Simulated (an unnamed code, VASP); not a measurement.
**Two plane-wave programs on SnGeH**

```
CELL_PARAMETERS angstrom
4.33841 0.00000 0.00000
-2.16920 3.75717 0.00000
0.00000 0.00000 18.17709
ATOMIC_POSITIONS crystal
Ge 0.33333 0.66667 0.26281
Sn 0.66667 0.33333 0.22006
H 0.33333 0.11111 0.40034
```

Alike in both runs: task single point; functional PBE; dispersion D3(BJ); k mesh 6 × 6 × 1; occupations gaussian, width 0.05 eV; collinear spin.

```csv
,VASP,unnamed code
version,VASP 6.6.1,unnamed code
potentials or method,"VASP PAW PBE potentials, release 64 (Ge_d, Sn_d, H)","scalar-relativistic, plane waves, PAW"
plane-wave cutoff (eV),410,420
valence electrons in the cell,29,29
```

|  | VASP | unnamed code | unnamed code less VASP |
| --- | --- | --- | --- |
| gap on the k mesh at the Fermi level (eV) | 0.20 | 0.15 | -0.053 |
| least direct gap on the mesh (eV) | 0.20 | 0.15 | -0.053 |
| rms of the force components (eV/Å) | 0.027 | 0.065 | +0.0381 |
| net moment per atom (μB) | 0.33 | 0.33 | -0.001 |
| size of the moment on the site where the two differ most (μB) | 0.38 | 0.83 | +0.453 |

Site moments also hang on the region over which each program counts them. Atom by atom the forces differ by 0.076 eV/Å (rms over components). The unnamed code's warnings: stability check not made.

Cost of the runs:

- unnamed code: 31 s of wall time on 1 thread of an Arm Neoverse V1, started by `dft run input.yaml --threads 1 --pin off --max-ram 3072MiB --backend cpu --events-out ev --progress --plain --runs-dir out`.

Each run was timed once on a shared host, so it is rough. A time includes anything else that the run computed. The unnamed code was a development build. These times show the scale of the cost.
